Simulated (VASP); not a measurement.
Wanted: the native input for a VASP 6.6.1 run.

* Task: single point
* Functional: LDA
* Potentials or basis: VASP PAW LDA potentials, release 64 (Ti_sv, Al)
* Cutoff: 550 eV
* k mesh: 16 × 16 × 16
* Occupations: gaussian, width 0.15 eV
* Spin: no spin polarisation
* Dipole correction: no
* Second try: not_converged
* Further INCAR settings: ALGO = All; EDIFF = 1e-06; NBANDS = 18

The structure of TiAl3 lies in POSCAR:

```
TiAl3
1.0
   -1.9568920595      1.9568920595      4.1648533702
    1.9568920595     -1.9568920595      4.1648533702
    1.9568920595      1.9568920595     -4.1648533702
Ti Al
1 3
Direct
    0.0000000000      0.0000000000      0.0000000000
    0.5000000000      0.5000000000      0.0000000000
    0.7500000000      0.2500000000      0.5000000000
    0.2500000000      0.7500000000      0.5000000000
```

These files were run (other wordings do the same):

INCAR

```
PREC     = Accurate       # precision mode
ENCUT    = 550            # plane-wave cutoff, eV
EDIFF    = 1E-6           # SCF threshold, eV
ISMEAR   = 0              # smearing method
SIGMA    = 0.15           # smearing width, eV
LREAL    = False          # projectors in reciprocal space
LASPH    = True           # aspherical terms in the spheres
NELM     = 300            # most SCF steps
ALGO     = All            # electronic algorithm
ISIF     = 2              # what is computed and relaxed
LWAVE    = False          # write WAVECAR
LCHARG   = False          # write CHGCAR
NBANDS   = 18             # bands
GGA_COMPAT= False        
ISEARCH  = 1            
KPAR     = 4
```

KPOINTS

```
Automatic mesh
0
Gamma
  16 16 16
```

Potentials or basis: VASP PAW LDA potentials, release 64 (Ti_sv, Al).

Command:

```console
$ cat potpaw_LDA.64/Ti_sv/POTCAR potpaw_LDA.64/Al/POTCAR > POTCAR
$ mpirun -np 4 vasp_std > vasp.out
```

Results of the run:

The pressure is -5.3 GPa. The band gap on the k mesh is zero (an odd number of electrons rules out a gap without spin polarisation).

Caveat: the stress differs along the axes, from -8 to 1 GPa.

Run time: 2.1 min on 4 MPI ranks on Intel(R) Xeon(R) Platinum 8488C (Sapphire Rapids) (shared host), peak memory 0.87 GiB a rank.
